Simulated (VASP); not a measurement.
# BP (F-43m) in VASP: further runs

BP is run at these levels: PBEsol, RPBE, revPBE, LDA; tasks: density of states, elastic constants.

Program: VASP 6.6.1. These are calculated values, not measurements. Logs are shortened: lines on timing, memory, paths and dates and some standing lists are left out, and cuts for length are marked.

## 1. The cell of the first run

The structure is cubic, space group F-43m (No. 216). The conventional cell has a = 4.538 Å, b = 4.538 Å, c = 4.538 Å, α = 90.00°, β = 90.00°, γ = 90.00°. Within 2.6 Å of P (site symmetry -43m) lie 4 B at 1.97 Å. Within 2.6 Å of B (site symmetry -43m) lie 4 P at 1.97 Å.

## 2. Density of states, PBEsol

POSCAR

```
BP
1.0
    0.0000000000      2.2690000000      2.2690000000
    2.2690000000      0.0000000000      2.2690000000
    2.2690000000      2.2690000000      0.0000000000
P B
1 1
Direct
    0.7500000000      0.7500000000      0.7500000000
    0.0000000000      0.0000000000      0.0000000000
```

INCAR.step1

```
ALGO = Normal ; EDIFF = 1E-7
ENCUT = 520 ; GGA = PS
ISIF = 2 ; ISMEAR = -1
LASPH = True ; LCHARG = True
LREAL = False ; LWAVE = False
NBANDS = 11 ; NELM = 100
PREC = Accurate ; SIGMA = 0.05
```

KPOINTS.step1

```
k-points
0
Gamma
  6 6 6
```

INCAR.step2

```
ALGO = Normal ; EDIFF = 1E-7
ENCUT = 520 ; GGA = PS
ICHARG = 11 ; ISIF = 2
ISMEAR = -5 ; LASPH = True
LCHARG = False ; LORBIT = 11
LREAL = False ; LWAVE = False
NBANDS = 11 ; NEDOS = 1001
NELM = 100 ; PREC = Accurate
SIGMA = 0.05
```

KPOINTS.step2

```
k-points
0
Gamma
  9 9 9
```

Potentials or basis: VASP PAW PBE potentials, release 64 (P, B).

Started as:

```bash
$ cat potpaw_PBE.64/P/POTCAR potpaw_PBE.64/B/POTCAR > POTCAR
$ cp INCAR.step1 INCAR
$ cp KPOINTS.step1 KPOINTS
$ mpirun -np 1 vasp_std > vasp.out
$ cp INCAR.step2 INCAR
$ cp KPOINTS.step2 KPOINTS
$ mpirun -np 1 vasp_std > vasp.out
```

OUTCAR:

```text
EDIFF = 1E-7
   ENCUT = 520
   GGA = PS
   ICHARG = 11
   ISIF = 2
   ISMEAR = -5
   LASPH = True
   LORBIT = 11
   LREAL = False
   NELM = 100
   PREC = Accurate

 ion  position               nearest neighbor table
   1  0.750  0.750  0.750-   2 1.97   2 1.97   2 1.97   2 1.97
   2  0.000  0.000  0.000-   1 1.97   1 1.97   1 1.97   1 1.97

  LATTYP: Found a face centered cubic cell.
 ALAT       =     4.5380000000

  Lattice vectors:

 A1 = (   0.0000000000,   2.2690000000,   2.2690000000)
 A2 = (   2.2690000000,   0.0000000000,   2.2690000000)
 A3 = (   2.2690000000,   2.2690000000,   0.0000000000)

Analysis of symmetry for initial positions (statically):
=====================================================================
 Subroutine PRICEL returns:
 Original cell was already a primitive cell.

 Routine SETGRP: Setting up the symmetry group for a
 face centered cubic supercell.

 Subroutine GETGRP returns: Found 24 space group operations
 (whereof 24 operations were pure point group operations)
 out of a pool of 48 trial point group operations.

The static configuration has the point symmetry T_d .

Analysis of symmetry for dynamics (positions and initial velocities):
=====================================================================
 Subroutine PRICEL returns:
 Original cell was already a primitive cell.

 Routine SETGRP: Setting up the symmetry group for a
 face centered cubic supercell.

 Subroutine GETGRP returns: Found 24 space group operations
 (whereof 24 operations were pure point group operations)
 out of a pool of 48 trial point group operations.

The dynamic configuration has the point symmetry T_d .

 Subroutine INISYM returns: Found 24 space group operations
 (whereof 24 operations are pure point group operations),
 and found     1 'primitive' translations

----------------------------------------------------------------------------------------

                                     Primitive cell

  volume of cell :      23.3633

  direct lattice vectors                    reciprocal lattice vectors
     0.000000000  2.269000000  2.269000000    -0.220361393  0.220361393  0.220361393
     2.269000000  0.000000000  2.269000000     0.220361393 -0.220361393  0.220361393
     2.269000000  2.269000000  0.000000000     0.220361393  0.220361393 -0.220361393

  length of vectors
     3.208850573  3.208850573  3.208850573     0.381677128  0.381677128  0.381677128

  position of ions in fractional coordinates (direct lattice)
     0.750000000  0.750000000  0.750000000
     0.000000000  0.000000000  0.000000000

  ion indices of the primitive-cell ions
[... 89 lines left out ...]
   NUPDOWN=      -1.0000    fix difference up-down
   EMIN   =  10.00;   EMAX   =-10.00  energy-range for DOS
   EFERMI =   0.00;   METHOD = LEGACY
   ISMEAR =    -5;   SIGMA  =   0.05  broadening in eV -4-tet -1-fermi 0-gaus
   EFERMI_NEDOS =   21; number of points for ismear=-14 and -15
   IALGO  =     38    algorithm
   IMIX   =      4    mixing-type and parameters
     AMIX     =   0.40;   BMIX     =  1.00
     AMIX_MAG =   1.60;   BMIX_MAG =  1.00
  volume/ion in A,a.u.               =      11.68        78.83
  Fermi-wavevector in a.u.,A,eV,Ry     =   1.145320  2.164342 17.847562  1.311759
  Thomas-Fermi vector in A             =   2.282009
   LORBIT       =     11    0 simple, 1 ext, 2 COOP (PROOUT), +10 PAW based schemes
   GGA     = PS    functional components
   LHFCALC =     F    Hartree Fock is set to
   AEXX    =    0.0000 exact exchange contribution
   IVDW    =     0    specifies the selected vdW correction
   LEPSILON=     F    determine dielectric tensor
   LRPA    =     F    only Hartree local field effects (RPA)
 non-spin polarized calculation
 Fermi weights with tetrahedron method with Bloechl corrections
  energy-cutoff  :      520.00
  volume of cell :       23.36
 maximum number of plane-waves:       638

 number of electron       8.0000000 magnetization

 Free energy of the ion-electron system (eV)
  ---------------------------------------------------
  ext. energy  EPLUGINS =         0.00000000
  ---------------------------------------------------
  free energy    TOTEN  =       -13.67169809 eV

  energy without entropy =      -13.67169809  energy(sigma->0) =      -13.67169809

 E-fermi :   7.4247     XC(G=0): -11.0434

 val. band max:        7.4119380948   @ k =   0.0000   0.0000   0.0000
 cond. band min:       8.5529470830   @ k =   0.4444   0.4444   0.0000
 fundamental gap:      1.1410089881
 Fermi energy:         7.4247368418

 k-point     1 :       0.0000    0.0000    0.0000
  band No.  band energies     occupation
      1      -8.0886      2.00000
      2       7.4119      2.00000
      3       7.4119      2.00000
      4       7.4119      2.00000
      5      10.7657      0.00000
      6      10.7657      0.00000
      7      10.7657      0.00000
      8      14.7545      0.00000
      9      18.6510      0.00000
     10      19.5295      0.00000
     11      19.5295      0.00000
[... 309 lines left out ...]
 k-point    24 :       0.4444    0.4444    0.0000
  band No.  band energies     occupation
      1      -3.7276      2.00000
      2      -0.5895      2.00000
      3       3.3345      2.00000
      4       3.3345      2.00000
      5       8.5529      0.00000
      6       9.1958      0.00000
      7      19.1123      0.00000
      8      19.1123      0.00000
      9      22.3470      0.00000
     10      23.8618      0.00000
     11      25.7345      0.00000

 [... further k-points ...]
[... 5 lines left out ...]
  --------------------------------------------------------------------------------------
  -------------------------------------------------------------------------------------
  Total       -0.2903199     -0.2903199     -0.2903199     -0.0000000     -0.0000000      0.0000000
  in kB      -19.9092065    -19.9092065    -19.9092065     -0.0000000     -0.0000000      0.0000000
  external PRESSURE =     -19.9092065 kB  Pullay stress =       0.0000000 kB

 VOLUME and BASIS-vectors are now :
 -----------------------------------------------------------------------------
  energy-cutoff  :      520.00
  volume of cell :       23.36
      direct lattice vectors                 reciprocal lattice vectors
     0.000000000  2.269000000  2.269000000    -0.220361393  0.220361393  0.220361393
     2.269000000  0.000000000  2.269000000     0.220361393 -0.220361393  0.220361393
     2.269000000  2.269000000  0.000000000     0.220361393  0.220361393 -0.220361393

 POSITION                                       TOTAL-FORCE (eV/Angst)
 -----------------------------------------------------------------------------------
      3.40350      3.40350      3.40350         0.000000      0.000000      0.000000
      0.00000      0.00000      0.00000        -0.000000     -0.000000     -0.000000
 -----------------------------------------------------------------------------------
    total drift:                               -0.000000     -0.000000     -0.000000

  FREE ENERGIE OF THE ION-ELECTRON SYSTEM (eV)
  ---------------------------------------------------
  free  energy   TOTEN  =       -13.6716980950 eV

  energy  without entropy=      -13.6716980950  energy(sigma->0) =      -13.67169809

 total charge

# of ion       s       p       d       tot
------------------------------------------
    1        0.989   1.570   0.000   2.559
    2        0.663   1.268   0.000   1.931
--------------------------------------------------
tot          1.652   2.838   0.000   4.490
```

It used 5.8 s of CPU time on 1 thread of Intel Xeon 6975P-C, with other jobs on the host.

Results:

| Quantity | Value |
| --- | --- |
| Valence electrons inside the program's atomic spheres | P 2.56; B 1.93 |

Caveat: the PAW data sets were made with another functional, which shifts forces and pressure a little.

## 3. Density of states, RPBE

POSCAR is that of step 2.

INCAR.step1

```
SYSTEM = BP
PREC = Accurate
ENCUT = 520
EDIFF = 1E-6
ISMEAR = -1
SIGMA = 0.05
LREAL = .False.
LASPH = .True.
NELM = 100
ALGO = Normal
ISIF = 2
LWAVE = .False.
LCHARG = .True.
GGA = RP
NBANDS = 11
```

KPOINTS.step1

```
Automatic mesh
0
Gamma
  6 6 6
  0 0 0
```

INCAR.step2

```
SYSTEM = BP
PREC = Accurate
ENCUT = 520
EDIFF = 1E-6
ISMEAR = -5
SIGMA = 0.05
LREAL = .False.
LASPH = .True.
NELM = 100
ALGO = Normal
ISIF = 2
LWAVE = .False.
LCHARG = .False.
GGA = RP
LORBIT = 10
NBANDS = 11
NEDOS = 2001
ICHARG = 11
```

KPOINTS.step2

```
Automatic mesh
0
Gamma
  9 9 9
  0 0 0
```

Potentials or basis: VASP PAW PBE potentials, release 64 (P, B).

Started as:

```bash
$ cat potpaw_PBE.64/P/POTCAR potpaw_PBE.64/B/POTCAR > POTCAR
$ cp INCAR.step1 INCAR
$ cp KPOINTS.step1 KPOINTS
$ mpirun -np 1 vasp_std > vasp.out
$ cp INCAR.step2 INCAR
$ cp KPOINTS.step2 KPOINTS
$ mpirun -np 1 vasp_std > vasp.out
```

OUTCAR:

```text
SYSTEM = BP
   PREC = Accurate
   ENCUT = 520
   EDIFF = 1E-6
   ISMEAR = -5
   LREAL = .False.
   LASPH = .True.
   NELM = 100
   ISIF = 2
   GGA = RP
   LORBIT = 10
   ICHARG = 11

 ion  position               nearest neighbor table
   1  0.750  0.750  0.750-   2 1.97   2 1.97   2 1.97   2 1.97
   2  0.000  0.000  0.000-   1 1.97   1 1.97   1 1.97   1 1.97

  LATTYP: Found a face centered cubic cell.
 ALAT       =     4.5380000000

  Lattice vectors:

 A1 = (   0.0000000000,   2.2690000000,   2.2690000000)
 A2 = (   2.2690000000,   0.0000000000,   2.2690000000)
[... 527 lines left out ...]
  -------------------------------------------------------------------------------------
  Total        0.4930566      0.4930566      0.4930566     -0.0000000      0.0000000     -0.0000000
  in kB       33.8122381     33.8122381     33.8122381     -0.0000000      0.0000000     -0.0000000
  external PRESSURE =      33.8122381 kB  Pullay stress =       0.0000000 kB

 VOLUME and BASIS-vectors are now :
 -----------------------------------------------------------------------------
  energy-cutoff  :      520.00
  volume of cell :       23.36
      direct lattice vectors                 reciprocal lattice vectors
     0.000000000  2.269000000  2.269000000    -0.220361393  0.220361393  0.220361393
     2.269000000  0.000000000  2.269000000     0.220361393 -0.220361393  0.220361393
     2.269000000  2.269000000  0.000000000     0.220361393  0.220361393 -0.220361393

 POSITION                                       TOTAL-FORCE (eV/Angst)
 -----------------------------------------------------------------------------------
      3.40350      3.40350      3.40350        -0.000000     -0.000000     -0.000000
      0.00000      0.00000      0.00000         0.000000      0.000000      0.000000
 -----------------------------------------------------------------------------------
    total drift:                               -0.000000     -0.000000     -0.000000

  FREE ENERGIE OF THE ION-ELECTRON SYSTEM (eV)
  ---------------------------------------------------
  free  energy   TOTEN  =       -12.2687614288 eV

  energy  without entropy=      -12.2687614288  energy(sigma->0) =      -12.26876143

 total charge

# of ion       s       p       d       tot
------------------------------------------
    1        0.994   1.581   0.000   2.575
    2        0.673   1.273   0.000   1.946
--------------------------------------------------
tot          1.667   2.853   0.000   4.520
```

It used 5.9 s of CPU time on 1 thread of Intel Xeon 6975P-C (shared host).

What came out:

| Quantity | Value |
| --- | --- |
| Valence electrons inside the program's atomic spheres | P 2.58; B 1.95 |

Levels at points of the mesh, in eV from the valence-band top:
| k point | band 1 | band 2 | band 3 | band 4 | band 5 | band 6 | band 7 | band 8 |
| --- | --- | --- | --- | --- | --- | --- | --- | --- |
| (0.00, 0.00, 0.00) | -15.48 | 0.00 | 0.00 | 0.00 | 3.39 | 3.39 | 3.39 | 7.42 |

Caveat: the PAW data sets were made with another functional, which shifts forces and pressure a little.

## 4. Density of states, revPBE

POSCAR is that of step 3.

INCAR.step1

```
ALGO = Normal
EDIFF = 1E-7
ENCUT = 520
GGA = RE
ISIF = 2
ISMEAR = -1
LASPH = True
LCHARG = True
LREAL = False
LWAVE = False
NBANDS = 11
NELM = 100
PREC = Accurate
SIGMA = 0.05
```

KPOINTS.step1

```
k-points
0
Gamma
  6 6 6
```

INCAR.step2

```
ALGO = Normal
EDIFF = 1E-7
ENCUT = 520
GGA = RE
ICHARG = 11
ISIF = 2
ISMEAR = -5
LASPH = True
LCHARG = False
LORBIT = 11
LREAL = False
LWAVE = False
NEDOS = 2001
NELM = 100
PREC = Accurate
SIGMA = 0.05
```

KPOINTS.step2

```
k-points
0
Gamma
  9 9 9
```

Potentials or basis: VASP PAW PBE potentials, release 64 (P, B).

Started as:

```bash
$ cat potpaw_PBE.64/P/POTCAR potpaw_PBE.64/B/POTCAR > POTCAR
$ cp INCAR.step1 INCAR
$ cp KPOINTS.step1 KPOINTS
$ mpirun -np 1 vasp_std > vasp.out
$ cp INCAR.step2 INCAR
$ cp KPOINTS.step2 KPOINTS
$ mpirun -np 1 vasp_std > vasp.out
```

OUTCAR:

```text
EDIFF = 1E-7
   ENCUT = 520
   GGA = RE
   ICHARG = 11
   ISIF = 2
   ISMEAR = -5
   LASPH = True
   LORBIT = 11
   LREAL = False
   NELM = 100
   PREC = Accurate

 ion  position               nearest neighbor table
   1  0.750  0.750  0.750-   2 1.97   2 1.97   2 1.97   2 1.97
   2  0.000  0.000  0.000-   1 1.97   1 1.97   1 1.97   1 1.97

  LATTYP: Found a face centered cubic cell.
 ALAT       =     4.5380000000

  Lattice vectors:

 A1 = (   0.0000000000,   2.2690000000,   2.2690000000)
 A2 = (   2.2690000000,   0.0000000000,   2.2690000000)
[... 455 lines left out ...]
  -------------------------------------------------------------------------------------
  Total        0.4016046      0.4016046      0.4016046      0.0000000      0.0000000      0.0000000
  in kB       27.5407531     27.5407531     27.5407531      0.0000000      0.0000000      0.0000000
  external PRESSURE =      27.5407531 kB  Pullay stress =       0.0000000 kB

 VOLUME and BASIS-vectors are now :
 -----------------------------------------------------------------------------
  energy-cutoff  :      520.00
  volume of cell :       23.36
      direct lattice vectors                 reciprocal lattice vectors
     0.000000000  2.269000000  2.269000000    -0.220361393  0.220361393  0.220361393
     2.269000000  0.000000000  2.269000000     0.220361393 -0.220361393  0.220361393
     2.269000000  2.269000000  0.000000000     0.220361393  0.220361393 -0.220361393

 POSITION                                       TOTAL-FORCE (eV/Angst)
 -----------------------------------------------------------------------------------
      3.40350      3.40350      3.40350        -0.000000     -0.000000     -0.000000
      0.00000      0.00000      0.00000         0.000000      0.000000      0.000000
 -----------------------------------------------------------------------------------
    total drift:                               -0.000000     -0.000000     -0.000000

  FREE ENERGIE OF THE ION-ELECTRON SYSTEM (eV)
  ---------------------------------------------------
  free  energy   TOTEN  =       -12.3818699248 eV

  energy  without entropy=      -12.3818699248  energy(sigma->0) =      -12.38186992

 total charge

# of ion       s       p       d       tot
------------------------------------------
    1        0.994   1.580   0.000   2.573
    2        0.672   1.272   0.000   1.944
--------------------------------------------------
tot          1.666   2.852   0.000   4.518
```

It used 5.7 s of CPU time on 1 thread of Intel Xeon 6975P-C (shared host).

What came out:

```
Valence electrons inside the program's atomic spheres : P 2.57; B 1.94
```

Levels at points of the mesh, in eV from the valence-band top:
```
           k point  band 1  band 2  band 3  band 4  band 5  band 6  band 7  band 8
(0.00, 0.00, 0.00)  -15.48    0.00    0.00    0.00    3.39    3.39    3.39    7.40
```

Caveat: the PAW data sets were made with another functional, which shifts forces and pressure a little.

## 5. Elastic constants, LDA

INCAR

```
SYSTEM = BP
PREC = Accurate
ENCUT = 600
EDIFF = 1E-8
ISMEAR = -1
SIGMA = 0.05
LREAL = .FALSE.
LASPH = .TRUE.
NELM = 60
ALGO = Normal
ISIF = 3
LWAVE = .FALSE.
LCHARG = .FALSE.
GGA = CA
NBANDS = 11
IBRION = 6
NFREE = 2
POTIM = 0.015
NSW = 1
```

KPOINTS

```
regular mesh
0
G
  7 7 7
  0 0 0
```

POSCAR is that of step 4.

Potentials or basis: VASP PAW LDA potentials, release 64 (P, B).

Started as:

```bash
$ cat potpaw_LDA.64/P/POTCAR potpaw_LDA.64/B/POTCAR > POTCAR
$ mpirun -np 1 vasp_std > vasp.out
```

Run time: 4.2 min. Hardware: 1 thread of AMD EPYC 7R43 (Zen 3), shared host; peak memory 0.15 GiB.

The run converged. Its results:

- Elastic constants C11, C12, C44: 333, 67, 183 GPa
- Voigt bulk modulus: 155 GPa
- Highest phonon frequency at Γ, LO-TO splitting left out: 794 cm⁻¹

Phonon frequencies in cm⁻¹ (negative: imaginary):
| q point | frequencies |
| --- | --- |
| (0.000, 0.000, 0.000) | 0 0 0 794 794 794 |

Elastic tensor in Voigt notation (GPa, in the Cartesian axes of the cell as first typed):
```
333  67  67   0   0   0
 67 333  67   0   0   0
 67  67 333   0   0   0
  0   0   0 183   0   0
  0   0   0   0 183   0
  0   0   0   0   0 183
```

Clamped-ion elastic tensor (GPa):
```
333  67  67   0   0   0
 67 333  67   0   0   0
 67  67 333   0   0   0
  0   0   0 200   0   0
  0   0   0   0 200   0
  0   0   0   0   0 200
```

Pressure term: the cell is under a tension of 5.3 GPa (a pressure of −5.3 GPa), the mean of the first three numbers on the first "in kB" line of OUTCAR. That line isn't among those quoted here. With IBRION = 6, VASP's tables follow a convention in which the nine constants of the upper-left block (C11, C12, …, C33) lack the cell's pressure, while stability, moduli and sound speeds follow from the slopes of stress against strain, which include it. So 5.3 GPa was taken from those nine, and the others, such as C44, are unchanged. That makes C11 333 GPa in place of 338, and the Voigt bulk modulus 155 GPa in place of 161.

Caveat: the cell is under stress, which shifts elastic constants.
